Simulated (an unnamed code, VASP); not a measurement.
## One calculation of Al2Pt, two programs

```
CELL_PARAMETERS angstrom
4.17900 0.00000 0.00000
0.00000 4.17900 0.00000
0.00000 0.00000 30.34250
ATOMIC_POSITIONS crystal
Al 0.50000 0.00000 0.32957
Al 0.00000 0.50000 0.32957
Al 0.00000 0.50000 0.42696
Al 0.50000 0.00000 0.42696
Al 0.50000 0.00000 0.52627
Al 0.00000 0.50000 0.52627
Al 0.00000 0.50000 0.62485
Al 0.50000 0.00000 0.62485
Pt 0.50000 0.50000 0.37826
Pt 0.00000 0.00000 0.47565
Pt 0.50000 0.50000 0.57669
Pt 0.00000 0.00000 0.66937
```

Alike in both runs: task single point; functional PBE; k mesh 14 × 14 × 1; occupations gaussian, width 0.1 eV; no spin polarisation.

|  | VASP | unnamed code |
| --- | --- | --- |
| version | VASP 6.6.1 | unnamed code |
| potentials or method | VASP PAW PBE potentials, release 64 (Al, Pt) | scalar-relativistic, plane waves, PAW |
| plane-wave cutoff (eV) | 520 | 420 |
| valence electrons in the cell | 64 | 96 |

```csv
,VASP,unnamed code,unnamed code less VASP
gap on the k mesh at the Fermi level (eV),none,none,-
rms of the force components (eV/Å),0.188,0.188,+0.0008
```

A gap of «none» marks a metal or a gap that the smearing closes. VASP's potentials hold 64 valence electrons a cell and the unnamed code's 96, so a difference there can come from the potentials and not from the codes. The unnamed code's warnings: published levels not confirmed, xc potential rough in thin density.

Neither program's run includes spin-orbit coupling.

Run times:

- unnamed code: 177 s of wall time on 1 thread of an Intel Xeon Platinum 8488C (Sapphire Rapids), started by `dft run input.yaml --threads 1 --pin off --max-ram 2211MiB --backend cpu --events-out ev --progress --plain --runs-dir out`.

Each time is that of a single run on a host shared with other jobs, which can slow it. A run may also have computed things that aren't shown. The unnamed code was a development build.
